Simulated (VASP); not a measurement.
## AlAs (gw): single point with PBEsol

AlAs (gw):

```xyz
2
Lattice="0.0145 2.8511 2.8231 2.8511 0.0145 2.8231 2.8656 2.8656 0.0000" Properties=species:S:1:pos:R:3 pbc="T T T"
Al    0.0000    0.0000    0.0044
As    1.4328    1.4328    1.4072
```

```
Program                : VASP 6.6.1
Task                   : single point
Functional             : PBEsol
Potentials or basis    : VASP PAW PBE potentials, release 64 (Al, As)
Cutoff                 : 500 eV
k mesh                 : 4 × 4 × 4
Occupations            : gaussian, width 0.01 eV
Spin                   : no spin polarisation
Dipole correction      : no
Further INCAR settings : ALGO = Normal; EDIFF = 1e-06; NBANDS = 11
```

```yaml
Pressure: 0.2 GPa
Largest_force: 0.003 eV/Å
Band_gap_on_the_k_mesh: 1.24 eV, indirect (least direct gap 1.84 eV)
```

Forces on the atoms (eV/Å):
```
Al   0.000  0.000 -0.003
As   0.000  0.000  0.003
```

Stress tensor (GPa, compression positive):
```
 0.04 -0.52  0.00
-0.52  0.04  0.00
 0.00  0.00  0.57
```

Levels at points of the mesh, in eV from the valence-band top:
```
           k point  band 2  band 3  band 4  band 5  band 6  band 7
(0.00, 0.00, 0.00)   -0.09    0.00    0.00    1.84    4.13    4.17
(0.50, 0.00, 0.00)   -5.59   -0.93   -0.82    1.94    4.48    4.60
(0.50, 0.50, 0.00)   -5.41   -2.30   -2.19    1.24    2.11   10.11
(0.00, 0.00, 0.50)   -5.61   -0.85   -0.81    2.03    4.57    4.61
(0.50, 0.00, 0.50)   -5.47   -2.18   -2.18    1.29    2.19   10.04
```

Run time: 18 s on 1 thread of Intel Xeon 8259CL (shared host), peak memory 0.17 GiB.

Caveat: the k points lie up to 0.48 Å⁻¹ apart; the PAW data sets were made with another functional, which shifts forces and pressure a little. A k mesh can miss the band edges.
